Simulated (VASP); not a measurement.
A run of VASP 6.6.1 is set up as follows.

POSCAR

```
LaPd3
1.0
    4.2026620300      0.0000000000      0.0000000000
    0.0000000000      4.2026620300      0.0000000000
    0.0000000000      0.0000000000      4.2026620300
La Pd
1 3
Direct
    0.0000000000      0.0000000000      0.0000000000
    0.5000000000      0.0000000000      0.5000000000
    0.0000000000      0.5000000000      0.5000000000
    0.5000000000      0.5000000000      0.0000000000
```

The input INCAR.step1:

```
PREC     = Accurate       # precision mode
ENCUT    = 510            # plane-wave cutoff, eV
ISMEAR   = -1             # smearing method
SIGMA    = 0.05           # smearing width, eV
LREAL    = F              # projectors in reciprocal space
LASPH    = T              # aspherical terms in the spheres
NELM     = 200            # most SCF steps
NBANDS   = 40             # bands
GGA      = PE             # functional
ALGO     = Normal         # electronic algorithm
EDIFF    = 1E-5           # SCF threshold, eV
LWAVE    = T              # write WAVECAR
LCHARG   = F              # write CHGCAR
GGA_COMPAT= F            
LMAXMIX  = 6              # l up to which the mixer works
```

INCAR.step2

```
PREC     = Accurate       # precision mode
ENCUT    = 510            # plane-wave cutoff, eV
EDIFF    = 1E-8           # SCF threshold, eV
ISMEAR   = -1             # smearing method
SIGMA    = 0.05           # smearing width, eV
LREAL    = F              # projectors in reciprocal space
LASPH    = T              # aspherical terms in the spheres
NELM     = 200            # most SCF steps
ALGO     = Normal         # electronic algorithm
ISIF     = 2              # what is computed and relaxed
LWAVE    = F              # write WAVECAR
LCHARG   = F              # write CHGCAR
METAGGA  = R2SCAN         # meta-GGA
LMIXTAU  = T            
LEFG     = T            
NBANDS   = 40             # bands
ISTART   = 1            
GGA_COMPAT= F            
LMAXMIX  = 6              # l up to which the mixer works
```

File KPOINTS:

```
Automatic mesh
0
Gamma
  8 8 8
```

Potentials or basis: VASP PAW PBE potentials, release 64 (La, Pd_sv_GW).

The run is started by

```console
$ cat potpaw_PBE.64/La/POTCAR potpaw_PBE.64/Pd_sv_GW/POTCAR > POTCAR
$ cp INCAR.step1 INCAR
$ mpirun -np 1 vasp_std > vasp.out
$ cp INCAR.step2 INCAR
$ mpirun -np 1 vasp_std > vasp.out
```

**Question.** Estimate the band gap on the k mesh.

**Answer.** Zero (an odd number of electrons rules out a gap without spin polarisation).

**Question.** Predict the pressure.

**Answer.** -2.6 GPa.

Electric field gradients, principal values (V/Å²):
```
atom   least  middle  greatest (by size)
1 La   0.000   0.000               0.000
2 Pd  61.158  61.158            -122.316
3 Pd  61.158  61.158            -122.316
4 Pd  61.158  61.158            -122.316
```

Caveat: without QUAD_EFG the Cq values of the log hold for a quadrupole moment of 1 mb, not for the nuclei; the PAW data sets were made with another functional, which shifts forces and pressure a little; spin-orbit coupling is left out, which moves the levels of the heavy elements.

The VASP run behind this (4 atoms in its input) took 8.2 min (wall time) on one MPI rank of Intel Xeon Platinum 8259CL (Skylake/Cascade Lake). The host was shared, so the time is rough.
